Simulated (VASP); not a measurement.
Input of a VASP 6.6.1 run:

File INCAR:

```
SYSTEM = C
PREC = Accurate ; ENCUT = 600
EDIFF = 1E-7 ; ISMEAR = 0
SIGMA = 0.1 ; LREAL = .FALSE.
LASPH = .TRUE. ; NELM = 120
ALGO = Normal ; ISIF = 3
LWAVE = .FALSE. ; LCHARG = .FALSE.
GGA = PE ; IBRION = 2
NSW = 90 ; EDIFFG = -0.04
GGA_COMPAT = .FALSE. ; NELMIN = 4
```

The input KPOINTS:

```
Automatic mesh
0
G
  6 6 8
  0 0 0
```

Contents of POSCAR:

```
C
1.0
    2.9819006800      0.0000000000      0.0000000000
    0.0000000000      2.9819006800      0.0000000000
    0.0000000000      0.0000000000      2.3021383400
C
4
Direct
    0.3384865200      0.0000000000      0.7500000000
    0.6615134800      0.0000000000      0.2500000000
    0.0000000000      0.3384865200      0.0000000000
    0.0000000000      0.6615134800      0.5000000000
```

Potentials or basis: VASP PAW PBE potentials, release 64 (C).

Command:

```console
$ cat potpaw_PBE.64/C/POTCAR > POTCAR
$ mpirun -np 1 vasp_std > vasp.out
```

Q: What does it give for the relaxed volume?

A: 5.91 Å³/atom.

Q: What does it give for the band gap on the k mesh?

A: 1.06 eV (least direct gap 3.94 eV).

Q: Predict the space group after relaxing (to 0.1 Å).

A: P4_122 (No. 91).

Q: What does it give for the relaxed cell?

A: a = 3.106 Å, b = 3.106 Å, c = 2.453 Å, α = 90.00°, β = 90.00°, γ = 90.00°.

Forces on the atoms (eV/Å):
```
C    0.024  0.000  0.000
C   -0.024  0.000  0.000
C    0.000  0.024  0.000
C    0.000 -0.024  0.000
```

Caveat: the volume moved by over 15 % at a fixed basis, so the end points are rough. A k mesh can miss the band edges.

Cost: the PBE cell relaxation behind this (4 atoms in its input) took 20 s on one MPI rank of Intel Xeon 6975P-C (Granite Rapids). The host was shared with other jobs.
